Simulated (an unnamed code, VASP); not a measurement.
## One calculation of SiMoAsH, two programs

```
Mo H Si As
1.0
     3.94557    0.00000    0.00000
    -1.97279    3.41696    0.00000
     0.00000    0.00000    4.83421
Mo H Si As
1 1 1 1
Direct
  0.00000 0.00000 0.97988
  0.66667 0.33333 0.02058
  0.33333 0.66667 0.24021
  0.66667 0.33333 0.63303
```

Alike in both runs: functional PBE; k mesh 8 × 8 × 6; occupations fermi-dirac, width 0.0623 eV; no spin polarisation.

The unnamed code relaxed the structure, and its values are those at the end. VASP's run is a single point on that final structure, the one shown.

```csv
,VASP,unnamed code
version,VASP 6.6.1,unnamed code
potentials or method,"VASP PAW PBE potentials, release 64 (Mo_sv, H, Si, As)",PAW plane waves
plane-wave cutoff (eV),500,420
valence electrons in the cell,24,34
```

```tsv
	VASP	unnamed code	unnamed code less VASP
pressure (GPa)	-11.3	-11.4	-0.08
rms of the force components (eV/Å)	0.010	0.001	-0.0087
```

The functional is the same, so the differences come from potentials, cutoffs and numerics. VASP's potentials hold 24 valence electrons a cell and the unnamed code's 34, so a difference there can come from the potentials and not from the codes. The unnamed code's warnings: stress scf threshold loose, structure snapped to symmetry.

Time and hardware:

|  | unnamed code | VASP |
| --- | --- | --- |
| wall time | 53 s | not given |
| run on | 2 threads | 1 core |
| processor | Arm Neoverse V1 | Intel Xeon 8481C |
| launch command | `dft run input.yaml --threads 2 --pin off --max-ram 3584MiB --backend cpu --events-out ev --progress --plain --runs-dir out` | `mpirun -np 1 vasp_std > vasp.out` |

Each run was timed once on a shared host, so it is rough. The unnamed code's time covers its whole relaxation, of 9 steps. The unnamed code was a development build. These times show the scale of the cost.
